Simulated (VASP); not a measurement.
# Si (Fd-3m) in VASP: single point with PBE

Aim: the single point of Si with PBE.

All numbers are computed with VASP 6.6.1; they aren't measurements. Logs are shortened: lines on timing, memory, paths and dates and some standing lists are left out, and cuts for length are marked.

## (1) The cell of the first run

It takes space group Fd-3m (No. 227, cubic). Conventional cell: a = 5.431 Å, b = 5.431 Å, c = 5.431 Å, α = 90.00°, β = 90.00°, γ = 90.00°. Within 3.1 Å of Si (site symmetry -43m) lie 4 Si at 2.35 Å.

## (2) Single point, PBE

Contents of INCAR:

```
SYSTEM = Si
PREC = Accurate
ENCUT = 520
EDIFF = 1E-6
ISMEAR = 0
SIGMA = 0.01
LREAL = Auto
LASPH = .TRUE.
NELM = 60
ALGO = Normal
ISIF = 2
LWAVE = .FALSE.
LCHARG = .FALSE.
GGA = PE
NBANDS = 166
```

Contents of KPOINTS:

```
regular mesh
0
G
  1 1 1
  0 0 0
```

Contents of POSCAR:

```
Si
1.0
   10.8620000000      0.0000000000      0.0000000000
    0.0000000000     10.8620000000      0.0000000000
    0.0000000000      0.0000000000     10.8620000000
Si
64
Direct
    0.0000000000      0.0000000000      0.0000000000
    0.1250000000      0.1250000000      0.1250000000
    0.1250000000      0.8750000000      0.8750000000
    0.8750000000      0.1250000000      0.8750000000
    0.8750000000      0.8750000000      0.1250000000
    0.0000000000      0.2500000000      0.2500000000
    0.0000000000      0.2500000000      0.7500000000
    0.0000000000      0.7500000000      0.2500000000
    0.0000000000      0.7500000000      0.7500000000
    0.2500000000      0.0000000000      0.2500000000
    0.2500000000      0.0000000000      0.7500000000
    0.7500000000      0.0000000000      0.2500000000
    0.7500000000      0.0000000000      0.7500000000
    0.2500000000      0.2500000000      0.0000000000
    0.2500000000      0.7500000000      0.0000000000
    0.7500000000      0.2500000000      0.0000000000
    0.7500000000      0.7500000000      0.0000000000
    0.1250000000      0.1250000000      0.6250000000
    0.1250000000      0.6250000000      0.1250000000
    0.6250000000      0.1250000000      0.1250000000
    0.1250000000      0.3750000000      0.8750000000
    0.1250000000      0.8750000000      0.3750000000
    0.6250000000      0.8750000000      0.8750000000
    0.3750000000      0.1250000000      0.8750000000
    0.8750000000      0.1250000000      0.3750000000
    0.8750000000      0.6250000000      0.8750000000
    0.3750000000      0.8750000000      0.1250000000
    0.8750000000      0.3750000000      0.1250000000
    0.8750000000      0.8750000000      0.6250000000
    0.0000000000      0.0000000000      0.5000000000
    0.0000000000      0.5000000000      0.0000000000
    0.5000000000      0.0000000000      0.0000000000
    0.1250000000      0.6250000000      0.6250000000
    0.6250000000      0.1250000000      0.6250000000
    0.6250000000      0.6250000000      0.1250000000
    0.1250000000      0.3750000000      0.3750000000
    0.6250000000      0.3750000000      0.8750000000
    0.6250000000      0.8750000000      0.3750000000
    0.3750000000      0.1250000000      0.3750000000
    0.3750000000      0.6250000000      0.8750000000
    0.8750000000      0.6250000000      0.3750000000
    0.3750000000      0.3750000000      0.1250000000
    0.3750000000      0.8750000000      0.6250000000
    0.8750000000      0.3750000000      0.6250000000
    0.5000000000      0.2500000000      0.2500000000
    0.5000000000      0.2500000000      0.7500000000
    0.5000000000      0.7500000000      0.2500000000
    0.5000000000      0.7500000000      0.7500000000
    0.2500000000      0.5000000000      0.2500000000
    0.2500000000      0.5000000000      0.7500000000
    0.7500000000      0.5000000000      0.2500000000
    0.7500000000      0.5000000000      0.7500000000
    0.2500000000      0.2500000000      0.5000000000
    0.2500000000      0.7500000000      0.5000000000
    0.7500000000      0.2500000000      0.5000000000
    0.7500000000      0.7500000000      0.5000000000
    0.6250000000      0.6250000000      0.6250000000
    0.6250000000      0.3750000000      0.3750000000
    0.3750000000      0.6250000000      0.3750000000
    0.3750000000      0.3750000000      0.6250000000
    0.0000000000      0.5000000000      0.5000000000
    0.5000000000      0.0000000000      0.5000000000
    0.5000000000      0.5000000000      0.0000000000
    0.5000000000      0.5000000000      0.5000000000
```

Potentials or basis: VASP PAW PBE potentials, release 64 (Si).

The run is started by

```bash
> cat potpaw_PBE.64/Si/POTCAR > POTCAR
> mpirun -np 1 vasp_gam > vasp.out
```

OUTCAR:

```text
SYSTEM = Si
   PREC = Accurate
   ENCUT = 520
   EDIFF = 1E-6
   ISMEAR = 0
   LREAL = Auto
   LASPH = .TRUE.
   NELM = 60
   ISIF = 2
   GGA = PE

 ion  position               nearest neighbor table
   1  0.000  0.000  0.000-   2 2.35   3 2.35   4 2.35   5 2.35
   2  0.125  0.125  0.125-   1 2.35   6 2.35  10 2.35  14 2.35
   3  0.125  0.875  0.875-   1 2.35   9 2.35  11 2.35  15 2.35
   4  0.875  0.125  0.875-   1 2.35   7 2.35  13 2.35  16 2.35
   5  0.875  0.875  0.125-   1 2.35   8 2.35  12 2.35  17 2.35
   6  0.000  0.250  0.250-   2 2.35  25 2.35  28 2.35  36 2.35
[... 56 lines left out ...]
  63  0.500  0.500  0.000-  35 2.35  37 2.35  40 2.35  42 2.35
  64  0.500  0.500  0.500-  57 2.35  58 2.35  59 2.35  60 2.35

  LATTYP: Found a simple cubic cell.
 ALAT       =    10.8620000000

  Lattice vectors:

 A1 = (  10.8620000000,   0.0000000000,   0.0000000000)
 A2 = (   0.0000000000,  10.8620000000,   0.0000000000)
 A3 = (   0.0000000000,   0.0000000000,  10.8620000000)

Analysis of symmetry for initial positions (statically):
=====================================================================
 Subroutine PRICEL returns following result:

  LATTYP: Found a face centered cubic cell.
 ALAT       =     5.4310000000

  Lattice vectors:

 A1 = (   2.7155000000,  -2.7155000000,   0.0000000000)
 A2 = (   2.7155000000,   0.0000000000,   2.7155000000)
 A3 = (   0.0000000000,  -2.7155000000,   2.7155000000)

  32 primitive cells build up your supercell.

 Routine SETGRP: Setting up the symmetry group for a
 simple cubic supercell.

 Subroutine GETGRP returns: Found 48 space group operations
 (whereof 24 operations were pure point group operations)
 out of a pool of 48 trial point group operations.

The static configuration has the point symmetry T_d .
 The point group associated with its full space group is O_h .

Analysis of symmetry for dynamics (positions and initial velocities):
=====================================================================
 Subroutine PRICEL returns following result:

  LATTYP: Found a face centered cubic cell.
 ALAT       =     5.4310000000

  Lattice vectors:

 A1 = (   2.7155000000,  -2.7155000000,   0.0000000000)
 A2 = (   2.7155000000,   0.0000000000,   2.7155000000)
 A3 = (   0.0000000000,  -2.7155000000,   2.7155000000)

  32 primitive cells build up your supercell.

 Routine SETGRP: Setting up the symmetry group for a
 simple cubic supercell.

 Subroutine GETGRP returns: Found 48 space group operations
 (whereof 24 operations were pure point group operations)
 out of a pool of 48 trial point group operations.

The dynamic configuration has the point symmetry T_d .
 The point group associated with its full space group is O_h .

 Subroutine INISYM returns: Found 48 space group operations
 (whereof 24 operations are pure point group operations),
 and found    32 'primitive' translations

----------------------------------------------------------------------------------------

                                     Primitive cell

  volume of cell :      40.0479

  direct lattice vectors                    reciprocal lattice vectors
     2.715500000 -2.715500000  0.000000000     0.184128153 -0.184128153 -0.184128153
     2.715500000  0.000000000  2.715500000     0.184128153  0.184128153  0.184128153
     0.000000000 -2.715500000  2.715500000    -0.184128153 -0.184128153  0.184128153

  length of vectors
     3.840296929  3.840296929  3.840296929     0.318919316  0.318919316  0.318919316

  position of ions in fractional coordinates (direct lattice)
     0.000000000  0.000000000  0.000000000
     0.750000000  0.750000000  0.750000000

  ion indices of the primitive-cell ions
   primitive index   ion index
                 1           1
                 2           2

----------------------------------------------------------------------------------------

 KPOINTS: regular mesh

Automatic generation of k-mesh.
 Grid dimensions read from file:
 generate k-points for:    1    1    1

 Generating k-lattice:

  Cartesian coordinates                     Fractional coordinates (reciprocal lattice)
     0.092064077  0.000000000  0.000000000     1.000000000  0.000000000  0.000000000
     0.000000000  0.092064077  0.000000000     0.000000000  1.000000000  0.000000000
     0.000000000  0.000000000  0.092064077     0.000000000  0.000000000  1.000000000

  Length of vectors
     0.092064077  0.092064077  0.092064077

  Shift w.r.t. Gamma in fractional coordinates (k-lattice)
     0.000000000  0.000000000  0.000000000

 Subroutine IBZKPT returns following result:
 ===========================================

 Found      1 irreducible k-points:

 Following reciprocal coordinates:
            Coordinates               Weight
  0.000000  0.000000  0.000000      1.000000
   k-points           NKPTS =      1   k-points in BZ     NKDIM =      1   number of bands    NBANDS=    166
   number of dos      NEDOS =    301   number of ions     NIONS =     64
   total plane-waves  NPLWV = 592704
   dimension x,y,z NGX =    84 NGY =   84 NGZ =   84
   dimension x,y,z NGXF=   168 NGYF=  168 NGZF=  168
   ions per type =              64
   NGX,Y,Z   is equivalent  to a cutoff of  12.86, 12.86, 12.86 a.u.
   NGXF,Y,Z  is equivalent  to a cutoff of  25.71, 25.71, 25.71 a.u.
 SYSTEM =  Si
   PREC   = accura    normal or accurate (medium, high low for compatibility)
   ISTART =      0    job   : 0-new  1-cont  2-samecut
   ICHARG =      2    charge: 1-file 2-atom 10-const
   ISPIN  =      1    spin polarized calculation?
   LNONCOLLINEAR =      F non collinear calculations
   LSORBIT =      F    spin-orbit coupling
   LASPH  =      T    aspherical Exc in radial PAW
   ENCUT  =  520.0 eV  38.22 Ry    6.18 a.u.  20.20 20.20 20.20*2*pi/ulx,y,z
   NELM   =     60;   NELMIN=  2; NELMDL= -5     # of ELM steps
   EDIFF  = 0.1E-05   stopping-criterion for ELM
   LREAL  =      T    real-space projection
   EDIFFG = 0.1E-04   stopping-criterion for IOM
   NSW    =      0    number of steps for IOM
   IBRION =     -1    ionic relax: 0-MD 1-quasi-New 2-CG
   NFREE  =      0    steps in history (QN), initial steepest desc. (CG)
   ISIF   =      2    stress and relaxation
   ISYM   =      2    0-nonsym 1-usesym 2-fastsym
   POTIM  = 0.5000    time-step for ionic-motion
   TEBEG  =    0.0;   TEEND  =   0.0 temperature during run
   PSTRESS=    0.0 pullay stress
   NELECT =     256.0000    total number of electrons
   NUPDOWN=      -1.0000    fix difference up-down
   EMIN   =  10.00;   EMAX   =-10.00  energy-range for DOS
   EFERMI =   0.00;   METHOD = LEGACY
   ISMEAR =     0;   SIGMA  =   0.01  broadening in eV -4-tet -1-fermi 0-gaus
   EFERMI_NEDOS =   21; number of points for ismear=-14 and -15
   IALGO  =     38    algorithm
   IMIX   =      4    mixing-type and parameters
     AMIX     =   0.40;   BMIX     =  1.00
     AMIX_MAG =   1.60;   BMIX_MAG =  1.00
  volume/ion in A,a.u.               =      20.02       135.13
  Fermi-wavevector in a.u.,A,eV,Ry     =   0.956999  1.808467 12.460868  0.915848
  Thomas-Fermi vector in A             =   2.085978
   LORBIT       =      0    0 simple, 1 ext, 2 COOP (PROOUT), +10 PAW based schemes
   GGA     = PE    functional components
   LHFCALC =     F    Hartree Fock is set to
   AEXX    =    0.0000 exact exchange contribution
   IVDW    =     0    specifies the selected vdW correction
   LEPSILON=     F    determine dielectric tensor
   LRPA    =     F    only Hartree local field effects (RPA)
 non-spin polarized calculation
 Gauss-broadening in eV      SIGMA  =   0.01
  energy-cutoff  :      520.00
  volume of cell :     1281.53
 maximum number of plane-waves:     17229
 NGX is ok and might be reduce to    84

 number of electron     255.9999968 magnetization

 Free energy of the ion-electron system (eV)
  ---------------------------------------------------
  ext. energy  EPLUGINS =         0.00000000
  ---------------------------------------------------
  free energy    TOTEN  =      -340.23675041 eV

  energy without entropy =     -340.23675041  energy(sigma->0) =     -340.23675041

 E-fermi :   5.9366     XC(G=0):  -9.3785

 val. band max:        5.8760566249   @ k =   0.0000   0.0000   0.0000
 cond. band min:       6.5650116984   @ k =   0.0000   0.0000   0.0000
 fundamental gap:      0.6889550735
 Fermi energy:         5.9365516734

 k-point     1 :       0.0000    0.0000    0.0000
  band No.  band energies     occupation
      1      -6.0909      2.00000
      2      -5.0080      2.00000
      3      -5.0080      2.00000
      4      -5.0080      2.00000
      5      -5.0080      2.00000
      6      -5.0080      2.00000
[... 132 lines left out ...]
    139       6.9879      0.00000
    140       6.9879      0.00000
 [bands above 140 left out]

------------------------ aborting loop because EDIFF is reached ----------------------------------------

  FORCE on cell =-STRESS in cart. coord.  units (eV):
  Direction    XX          YY          ZZ          XY          YZ          ZX
  --------------------------------------------------------------------------------------
  -------------------------------------------------------------------------------------
  Total       22.5763362     22.5763362     22.5763362     -0.0000000      0.0000000      0.0000000
  in kB       28.2250455     28.2250455     28.2250455     -0.0000000      0.0000000      0.0000000
  external PRESSURE =      28.2250455 kB  Pullay stress =       0.0000000 kB

 VOLUME and BASIS-vectors are now :
 -----------------------------------------------------------------------------
  energy-cutoff  :      520.00
  volume of cell :     1281.53
      direct lattice vectors                 reciprocal lattice vectors
    10.862000000  0.000000000  0.000000000     0.092064077  0.000000000  0.000000000
     0.000000000 10.862000000  0.000000000     0.000000000  0.092064077  0.000000000
     0.000000000  0.000000000 10.862000000     0.000000000  0.000000000  0.092064077

 POSITION                                       TOTAL-FORCE (eV/Angst)
 -----------------------------------------------------------------------------------
      0.00000      0.00000      0.00000         0.000000      0.000000      0.000000
      1.35775      1.35775      1.35775         0.000000     -0.000000      0.000000
      1.35775      9.50425      9.50425         0.000000      0.000000     -0.000000
      9.50425      1.35775      9.50425        -0.000000     -0.000000      0.000000
      9.50425      9.50425      1.35775         0.000000     -0.000000     -0.000000
      0.00000      2.71550      2.71550        -0.000000     -0.000000     -0.000000
[... 56 lines left out ...]
      5.43100      5.43100      0.00000         0.000000      0.000000     -0.000000
      5.43100      5.43100      5.43100        -0.000000      0.000000     -0.000000
 -----------------------------------------------------------------------------------
    total drift:                               -0.000000     -0.000000      0.000000

  FREE ENERGIE OF THE ION-ELECTRON SYSTEM (eV)
  ---------------------------------------------------
  free  energy   TOTEN  =      -340.2367504098 eV

  energy  without entropy=     -340.2367504098  energy(sigma->0) =     -340.23675041
```

Wall time 3.7 min (1 thread of Intel Xeon Platinum 8488C (Sapphire Rapids), shared host); peak memory 0.99 GiB.

What came out:

```yaml
Free_energy: -340.2368 eV
Pressure: 2.8 GPa
Band_gap_on_the_k_mesh: 0.69 eV
```

Levels at points of the mesh, in eV from the valence-band top:
| k point | band 126 | band 127 | band 128 | band 129 | band 130 | band 131 |
| --- | --- | --- | --- | --- | --- | --- |
| (0.00, 0.00, 0.00) | 0.00 | 0.00 | 0.00 | 0.69 | 0.69 | 0.69 |

Caveat: the k points lie up to 0.58 Å⁻¹ apart; an odd mesh through Γ misses points on the zone boundary, where band edges can lie.
